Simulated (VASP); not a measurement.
Set up this calculation in VASP 6.6.1, as the native input.

```yaml
Task: single point
Functional: PBE
Potentials_or_basis: VASP PAW PBE potentials, release 64 (Fe)
Cutoff: 520 eV
k_mesh: 54 × 54 × 54
Occupations: fermi-dirac, width 0.0612256 eV
Spin: no spin polarisation
Dipole_correction: no
Further_INCAR_settings: ALGO = Normal; EDIFF = 1e-06; NBANDS = 10
```

The structure of Fe lies in POSCAR:

```
Fe
1.0
    0.0000000000      1.7364694895      1.7364694895
    1.7364694895      0.0000000000      1.7364694895
    1.7364694895      1.7364694895      0.0000000000
Fe
1
Direct
    0.0000000000      0.0000000000      0.0000000000
```

These files were run (other wordings do the same):

INCAR

```
SYSTEM = Fe
  PREC = Accurate
  ENCUT = 520
  EDIFF = 1E-6
  ISMEAR = -1
  SIGMA = 0.06122561905347299
  LREAL = .False.
  LASPH = .True.
  NELM = 80
  ALGO = Normal
  ISIF = 2
  LWAVE = .False.
  LCHARG = .True.
  GGA = PE
  LELF = .True.
  LVHAR = .True.
  NBANDS = 10
```

KPOINTS

```
regular mesh
0
Gamma
  54 54 54
  0 0 0
```

Potentials or basis: VASP PAW PBE potentials, release 64 (Fe).

Run with:

```console
$ cat potpaw_PBE.64/Fe/POTCAR > POTCAR
$ mpirun -np 1 vasp_std > vasp.out
```

It gave:

* Pressure: -6.0 GPa
* Band gap on the k mesh: zero (band 4 reaches 7.77 eV, above the bottom of band 5 at 5.77 eV)

Caveat: the run has no spin polarisation.

Wall time 5.2 min on 1 thread of Oxide Virtual Turin-like Processor, on a shared host, peak memory 0.47 GiB.
